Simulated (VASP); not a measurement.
# SiO2 (P4_12_12) in VASP: settings compared, part 2 of 2

VASP 6.6.1. Earlier steps stand in the parts before.

## Step 3: Single point, r2SCANh

Input file POSCAR:

```
SiO2
1.0
    0.0000000000      5.0813926245      7.0944097522
    5.0813926245      0.0000000000      7.0944097522
    5.0813926245      5.0813926245      0.0000000000
Si O
8 16
Direct
    0.2500000000      0.2500000000      0.4557662946
    0.7500000000      0.7500000000      0.9557662946
    0.0807662946      0.6692337054      0.1250000000
    0.5807662946      0.1692337054      0.6250000000
    0.4192337054      0.8307662946      0.3750000000
    0.9192337054      0.3307662946      0.8750000000
    0.0000000000      0.0000000000      0.2942337054
    0.5000000000      0.5000000000      0.7942337054
    0.0892867349      0.2360795005      0.6696805068
    0.5892867349      0.7360795005      0.1696805068
    0.4860795005      0.3392867349      0.7549532578
    0.9860795005      0.8392867349      0.2549532578
    0.4107132651      0.2639204995      0.4950467422
    0.9107132651      0.7639204995      0.9950467422
    0.2053194932      0.8700467422      0.3889204995
    0.7053194932      0.3700467422      0.8889204995
    0.0139204995      0.1607132651      0.0803194932
    0.5139204995      0.6607132651      0.5803194932
    0.3799532578      0.0446805068      0.3610795005
    0.8799532578      0.5446805068      0.8610795005
    0.2946805068      0.6299532578      0.9642867349
    0.7946805068      0.1299532578      0.4642867349
    0.1200467422      0.4553194932      0.2857132651
    0.6200467422      0.9553194932      0.7857132651
```

Input file INCAR.step1:

```
PREC = Accurate
ENCUT = 580
EDIFF = 1E-5
ISMEAR = 0
SIGMA = 0.01
LREAL = F
LASPH = T
NELM = 120
ALGO = Normal
ISIF = 2
LWAVE = T
LCHARG = F
NBANDS = 82
GGA = PE
GGA_COMPAT = F
```

Input file INCAR.step2:

```
PREC = Accurate
ENCUT = 580
EDIFF = 1E-6
ISMEAR = 0
SIGMA = 0.01
LREAL = F
LASPH = T
NELM = 120
ALGO = Normal
ISIF = 2
LWAVE = F
LCHARG = F
METAGGA = R2SCAN
LHFCALC = T
AEXX = 0.1
LMIXTAU = T
PRECFOCK = Fast
NBANDS = 82
ISTART = 1
GGA_COMPAT = F
```

Input file KPOINTS:

```
regular mesh
0
Gamma
  1 1 1
```

Potentials or basis: VASP PAW PBE potentials, release 64 (Si, O).

On the command line:

```bash
> cat potpaw_PBE.64/Si/POTCAR potpaw_PBE.64/O/POTCAR > POTCAR
> cp INCAR.step1 INCAR
> mpirun -np 1 vasp_gam > vasp.out
> cp INCAR.step2 INCAR
> mpirun -np 1 vasp_gam > vasp.out
```

OUTCAR:

```text
PREC = Accurate
   ENCUT = 580
   EDIFF = 1E-6
   ISMEAR = 0
   LREAL = F
   LASPH = T
   NELM = 120
   ISIF = 2
   METAGGA = R2SCAN
   LHFCALC = T
   AEXX = 0.1
   PRECFOCK = Fast
   ISTART = 1

 ion  position               nearest neighbor table
   1  0.250  0.250  0.456-   9 1.63  13 1.63  23 1.63  19 1.63   5 3.13   6 3.13   3 3.13   4 3.13

   2  0.750  0.750  0.956-  10 1.63  14 1.63  24 1.63  20 1.63   5 3.13   6 3.13   3 3.13   4 3.13

   3  0.081  0.669  0.125-  21 1.63  23 1.63  12 1.63  14 1.63   1 3.13   2 3.13   7 3.13   8 3.13
[... 13 lines left out ...]
  11  0.486  0.339  0.755-   8 1.63   4 1.63
  12  0.986  0.839  0.255-   7 1.63   3 1.63
  13  0.411  0.264  0.495-   1 1.63   4 1.63
  14  0.911  0.764  0.995-   2 1.63   3 1.63
[... 8 lines left out ...]
  23  0.120  0.455  0.286-   3 1.63   1 1.63
  24  0.620  0.955  0.786-   4 1.63   2 1.63

  LATTYP: Found a body centered tetragonal cell.
 ALAT       =     7.1861743653
 C/A-ratio  =     1.9744607886

  Lattice vectors:

 A1 = (  -5.0813926245,   0.0000000000,   7.0944097522)
[... 209 lines left out ...]
 cond. band min:       5.7062186850   @ k =   0.0000   0.0000   0.0000
 fundamental gap:      7.0818202665
 Fermi energy:        -1.3148761816

 k-point     1 :       0.0000    0.0000    0.0000
  band No.  band energies     occupation
      1     -22.1482      2.00000
      2     -21.2703      2.00000
      3     -21.2703      2.00000
      4     -21.2436      2.00000
      5     -21.2436      2.00000
      6     -21.2436      2.00000
[... 68 lines left out ...]
     75       9.9243      0.00000
     76       9.9243      0.00000
 [bands above 76 left out]

------------------------ aborting loop because EDIFF is reached ----------------------------------------

  FORCE on cell =-STRESS in cart. coord.  units (eV):
  Direction    XX          YY          ZZ          XY          YZ          ZX
  --------------------------------------------------------------------------------------
  -------------------------------------------------------------------------------------
  Total      -12.7767612    -12.7767612    -13.1396866      0.0000000      0.0000000      0.0000000
  in kB      -55.8752643    -55.8752643    -57.4624077      0.0000000      0.0000000      0.0000000
  external PRESSURE =     -56.4043121 kB  Pullay stress =       0.0000000 kB

 VOLUME and BASIS-vectors are now :
 -----------------------------------------------------------------------------
  energy-cutoff  :      580.00
  volume of cell :      366.36
      direct lattice vectors                 reciprocal lattice vectors
     0.000000000  5.081392625  7.094409752    -0.098398222  0.098398222  0.070478027
     5.081392625  0.000000000  7.094409752     0.098398222 -0.098398222  0.070478027
     5.081392625  5.081392625  0.000000000     0.098398222  0.098398222 -0.070478027

 POSITION                                       TOTAL-FORCE (eV/Angst)
 -----------------------------------------------------------------------------------
      3.58628      3.58628      3.54720        -0.050443     -0.050443     -0.000000
      8.66767      8.66767     10.64161        -0.050443     -0.050443     -0.000000
      4.03581      1.04558      5.32081         0.050443     -0.050443     -0.000000
      4.03581      6.12697      5.32081         0.050443     -0.050443     -0.000000
      6.12697      4.03581      8.86801        -0.050443      0.050443     -0.000000
      6.12697      9.11721      8.86801        -0.050443      0.050443     -0.000000
[... 16 lines left out ...]
      3.76548      2.06183      4.08188         0.025723      0.197354      0.285811
      8.84687      7.14322     11.17629         0.025723      0.197354      0.285811
 -----------------------------------------------------------------------------------
    total drift:                                0.000173      0.000176     -0.000144

  FREE ENERGIE OF THE ION-ELECTRON SYSTEM (eV)
  ---------------------------------------------------
  free  energy   TOTEN  =      -256.2332710286 eV

  energy  without entropy=     -256.2332710286  energy(sigma->0) =     -256.23327103
```

Wall time 14 min (1 thread of Intel Xeon 8259CL, shared host); peak memory 0.73 GiB.

Results:

* Free energy: -256.2333 eV
* Pressure: -5.6 GPa
* Largest force: 0.348 eV/Å

Forces on the atoms (eV/Å):
```
Si  -0.050 -0.050  0.000
Si  -0.050 -0.050  0.000
Si   0.050 -0.050  0.000
Si   0.050 -0.050  0.000
Si  -0.050  0.050  0.000
Si  -0.050  0.050  0.000
Si   0.050  0.050  0.000
Si   0.050  0.050  0.000
O    0.197 -0.026  0.286
O    0.197 -0.026  0.286
O   -0.197  0.026  0.286
O   -0.197  0.026  0.286
O   -0.026  0.197 -0.286
O   -0.026  0.197 -0.286
O   -0.026 -0.197  0.286
O   -0.026 -0.197  0.286
O    0.026 -0.197 -0.286
O    0.026 -0.197 -0.286
O    0.197  0.026 -0.286
O    0.197  0.026 -0.286
O   -0.197 -0.026 -0.286
O   -0.197 -0.026 -0.286
O    0.026  0.197  0.286
O    0.026  0.197  0.286
```

Levels at points of the mesh, in eV from the Fermi level:
| k point | band 62 | band 63 | band 64 | band 65 | band 66 | band 67 |
| --- | --- | --- | --- | --- | --- | --- |
| (0.00, 0.00, 0.00) | -0.32 | -0.32 | -0.06 | 7.02 | 10.34 | 10.34 |

Caveat: the k points lie up to 0.98 Å⁻¹ apart, too coarse for converged energies, forces and pressures; the PAW data sets were made with another functional, which shifts forces and pressure a little.
